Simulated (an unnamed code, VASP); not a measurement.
# Au: VASP beside the unnamed code

```
CELL_PARAMETERS angstrom
2.79356 0.00000 0.00000
-1.39678 2.41929 0.00000
0.00000 0.00000 4.67081
ATOMIC_POSITIONS crystal
Au 0.33333 0.66667 0.75000
Au 0.66667 0.33333 0.25000
```

Change from the starting cell: strain -0.025 along x and y, -0.025 along z, atoms carried along.

Alike in both runs: task single point; functional PBEsol; k mesh 24 × 24 × 12; occupations gaussian, width 0.15 eV; no spin polarisation.

|  | VASP | unnamed code |
| --- | --- | --- |
| version | VASP 6.6.1 | unnamed code |
| potentials or method | VASP PAW PBE potentials, release 64 (Au) | scalar-relativistic, plane waves, PAW |
| plane-wave cutoff (eV) | 520 | 420 |
| valence electrons in the cell | 22 | 38 |

```tsv
	VASP	unnamed code	unnamed code less VASP
gap on the k mesh at the Fermi level (eV)	none	none	-
pressure (GPa)	16.0	16.3	+0.29
traceless stress, the component that is largest in VASP (GPa)	-0.26	-0.24	+0.021
```

VASP's potentials were made for PBE, not for PBEsol. A gap of «none» marks a metal or a gap that the smearing closes. The functional is the same, so the differences come from potentials, cutoffs and numerics. VASP's potentials hold 22 valence electrons a cell and the unnamed code's 38, so a difference there can come from the potentials and not from the codes.

Spin-orbit coupling is off throughout.

How long it took:

- unnamed code: 4.4 s of wall time on 2 threads of an Intel Xeon 6975P-C (Granite Rapids), started by `dft run input.yaml --threads 2 --pin off --max-ram 5120MiB --backend cpu --events-out ev --progress --plain --runs-dir out`.

Each time is that of a single run on a host shared with other jobs, which can slow it. A run may also have computed things that aren't shown. The unnamed code was a development build. These times show the scale of the cost.
